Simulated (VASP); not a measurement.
Here is a VASP 6.6.1 calculation.

The input POSCAR:

```
Ga
1.0
    1.6831213585      0.9717505694      1.8800059321
   -1.6831213585      0.9717505694      1.8800059321
    0.0000000000     -1.9435011388      1.8800059322
Ga
1
Direct
    0.0000000000      0.0000000000      0.0000000000
```

Contents of INCAR.step1:

```
SYSTEM = Ga
PREC = Accurate ; ENCUT = 520
ISMEAR = 0 ; SIGMA = 0.1
LREAL = .FALSE. ; LASPH = .TRUE.
NELM = 100 ; NBANDS = 12
GGA = PE ; ALGO = Normal
EDIFF = 1E-4 ; LWAVE = .TRUE.
LCHARG = .FALSE.
```

Contents of INCAR.step2:

```
SYSTEM = Ga
PREC = Accurate ; ENCUT = 520
EDIFF = 1E-6 ; ISMEAR = 0
SIGMA = 0.1 ; LREAL = .FALSE.
LASPH = .TRUE. ; NELM = 100
ALGO = Normal ; ISIF = 2
LWAVE = .FALSE. ; LCHARG = .FALSE.
METAGGA = R2SCAN ; LMIXTAU = .TRUE.
NBANDS = 12 ; ISTART = 1
```

KPOINTS

```
regular mesh
0
G
  21 21 21
  0 0 0
```

Potentials or basis: VASP PAW PBE potentials, release 64 (Ga_d).

Command:

```console
$ cat potpaw_PBE.64/Ga_d/POTCAR > POTCAR
$ cp INCAR.step1 INCAR
$ mpirun -np 1 vasp_std > vasp.out
$ cp INCAR.step2 INCAR
$ mpirun -np 1 vasp_std > vasp.out
```

Task: What does it give for the band gap on the k mesh?

Result: Zero (an odd number of electrons rules out a gap without spin polarisation).

Task: What does it give for the pressure?

Result: 0.1 GPa.

Stress tensor (GPa, compression positive):
```
0.16 0.00 0.00
0.00 0.16 0.00
0.00 0.00 0.07
```

Caveat: the PAW data sets were made with another functional, which shifts forces and pressure a little.

Timing: the r2SCAN single point behind this needed 2.9 min of wall time on one MPI rank of Intel Xeon 6975P-C (Granite Rapids). The host was shared with other jobs.
